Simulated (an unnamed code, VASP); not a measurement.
# Co: VASP beside the unnamed code

```
Co
1.0
     3.74992    0.00000    0.00000
    -1.87496    3.24752    0.00000
     0.00000    0.00000    2.31156
Co
3
Direct
  0.00000 0.00000 0.00000
  0.33333 0.66667 0.50000
  0.66667 0.33333 0.50000
```

Alike in both runs: task single point; functional LDA; k mesh 11 × 11 × 15; occupations fermi-dirac, width 0.05 eV; collinear spin.

```csv
,VASP,unnamed code
version,VASP 6.6.1,unnamed code
potentials or method,"VASP PAW LDA potentials, release 64 (Co_sv)","plane waves (420 eV) with PAW, scalar-relativistic"
plane-wave cutoff (eV),690,420
valence electrons in the cell,51,51
```

The unnamed code gave:

```
pressure (GPa)                                                : 25.3
traceless stress, the component that is largest in VASP (GPa) : -2.76
net moment per atom (μB)                                      : 1.44
size of the moment on the site where the two differ most (μB) : 1.44
```

Question: Estimate VASP's values.

Answer: Pressure (GPa): 23.5; traceless stress, the component that is largest in VASP (GPa): -2.96; net moment per atom (μB): 1.41; size of the moment on the site where the two differ most (μB): 1.40.

The unnamed code warns that its potentials were made for another functional, while VASP's fit it. LDA's correlation is that of Perdew and Zunger in VASP and of Perdew and Wang (1992) in the unnamed code. Site moments also hang on the region over which each program counts them.
